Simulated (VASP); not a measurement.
B3Ru5, 8 atoms in the cell. The structure is tetragonal, space group P4/mmm (No. 123). Conventional cell: a = 3.793 Å, b = 3.793 Å, c = 6.170 Å, α = 90.00°, β = 90.00°, γ = 90.00°. B (site symmetry 4/mmm) has 10 Ru at 2.30 to 3.08 Å and 4 B at 2.68 Å within 3.1 Å. Within 3.4 Å of B (site symmetry 4/mmm) lie 12 Ru at 2.60 to 2.68 Å and 2 B at 3.08 Å. B (site symmetry 4/mmm) has 8 Ru at 2.30 Å and 6 B at 2.68 to 3.08 Å within 3.1 Å. Within 3.0 Å of Ru (site symmetry 2mm) lie 6 B at 2.30 to 2.60 Å and 7 Ru at 2.60 to 2.68 Å. Ru (site symmetry 4/mmm) has 8 Ru at 2.60 Å and 6 B at 2.68 to 3.08 Å within 3.4 Å. The cell was generated, and may not be a known phase.

* Program: VASP 6.6.1
* Task: single point
* Functional: PBE
* Potentials or basis: VASP PAW PBE potentials, release 64 (B, Ru_pv)
* Cutoff: 500 eV
* k mesh: 5 × 5 × 2
* Occupations: gaussian, width 0.2 eV
* Spin: no spin polarisation
* Dipole correction: no
* Further INCAR settings: ALGO = Normal; EDIFF = 1e-06; NBANDS = 50

Potentials or basis: VASP PAW PBE potentials, release 64 (B, Ru_pv).

The run is started by

```sh
$ cat potpaw_PBE.64/B/POTCAR potpaw_PBE.64/Ru_pv/POTCAR > POTCAR
$ mpirun -np 1 vasp_std > vasp.out
```

Hardware: 1 thread of Intel Xeon 8481C, with other jobs on the host.

Problem. How long does it take, and how much memory?

Solution. Wall time 73 s on 1 thread of Intel Xeon 8481C, with other jobs on the host, peak memory 0.2 GiB. Counts: scf iterations 14, k points 12.
